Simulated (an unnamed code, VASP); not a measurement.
**Two plane-wave programs on NbH2**

Contents of POSCAR:

```
NbH2
1.0
    0.0000000000      2.2815000000      2.2815000000
    2.2815000000      0.0000000000      2.2815000000
    2.2815000000      2.2815000000      0.0000000000
Nb H
1 2
Direct
   -0.0675000000      0.0225000000      0.0225000000
    0.3175000000      0.2275000000      0.2275000000
    0.7500000000      0.7500000000      0.7500000000
```

File INCAR.step1:

```
SYSTEM = NbH2
ALGO = Normal
EDIFF = 1E-5
ENCUT = 440
GGA = PE
GGA_COMPAT = .False.
ISMEAR = -1
LASPH = .True.
LCHARG = .False.
LREAL = .False.
LWAVE = .True.
NBANDS = 14
NELM = 120
PREC = Accurate
SIGMA = 0.05
```

Contents of INCAR.step2:

```
SYSTEM = NbH2
ALGO = Normal
EDIFF = 1E-8
ENCUT = 440
GGA_COMPAT = .False.
ISIF = 2
ISMEAR = -1
ISTART = 1
LASPH = .True.
LCHARG = .False.
LEFG = .True.
LMIXTAU = .True.
LREAL = .False.
LWAVE = .False.
METAGGA = R2SCAN
NBANDS = 14
NELM = 120
PREC = Accurate
SIGMA = 0.05
```

Contents of KPOINTS:

```
k-points
0
Gamma
  11 11 11
  0 0 0
```

Input for the unnamed code:

```yaml
crystal:
  lattice:
    - [0.0, 2.2815, 2.2815]
    - [2.2815, 0.0, 2.2815]
    - [2.2815, 2.2815, 0.0]
  atoms:
    - { symbol: Nb, position: [-0.0675, 0.0225, 0.0225] }
    - { symbol: H, position: [0.3175, 0.2275, 0.2275] }
    - { symbol: H, position: [0.75, 0.75, 0.75] }
kpoints:
  mp_grid: { grid: [11, 11, 11] }
scf:
  occupations: { method: fermi_dirac, width: 0.05 }
hamiltonian:
  xc: r2scan
  pseudopotentials: { kind: paw }
output:
  forces: true
  stress: true
  eigenvalues: true
  efg: { contact_densities: true }
  populations: true
  write_density: true
  write_potential: true
  elf: true
  volumetric_format: npy
```

Change from the starting cell: shortest bond scaled by 0.82, PAW files.

Alike in both runs: task electric field gradients; functional r2SCAN; k mesh 11 × 11 × 11; occupations fermi-dirac, width 0.05 eV; no spin polarisation.

```csv
,VASP,unnamed code
version,VASP 6.6.1,unnamed code
potentials or method,"VASP PAW PBE potentials, release 64 (Nb_sv, H)","PAW with the unnamed code's default frozen-core files, scalar-relativistic"
plane-wave cutoff (eV),440,500
valence electrons in the cell,15,15
```

```csv
,VASP,unnamed code,unnamed code less VASP
pressure (GPa),5.1,5.8,+0.74
"traceless stress, the component that is largest in VASP (GPa)",-8.96,-8.93,+0.031
rms of the force components (eV/Å),1.872,1.873,+0.0011
size of Vzz on the site where it differs most (V/Å²),51.1,48.6,-2.47
```

VASP's potentials were made for PBE, not for r2SCAN. Atom by atom the forces differ by 0.001 eV/Å (rms over components).

Cost of the runs:

- unnamed code: 6.2 s of wall time on 1 thread of an Intel Xeon 6975P-C (Granite Rapids), started by `dft run input.yaml --threads 1 --pin off --max-ram 3072MiB --backend cpu --events-out ev --progress --plain --runs-dir out`.

Each time is that of a single run on a shared host, so it is rough. A run may also have computed things that aren't shown. The unnamed code was a development build.
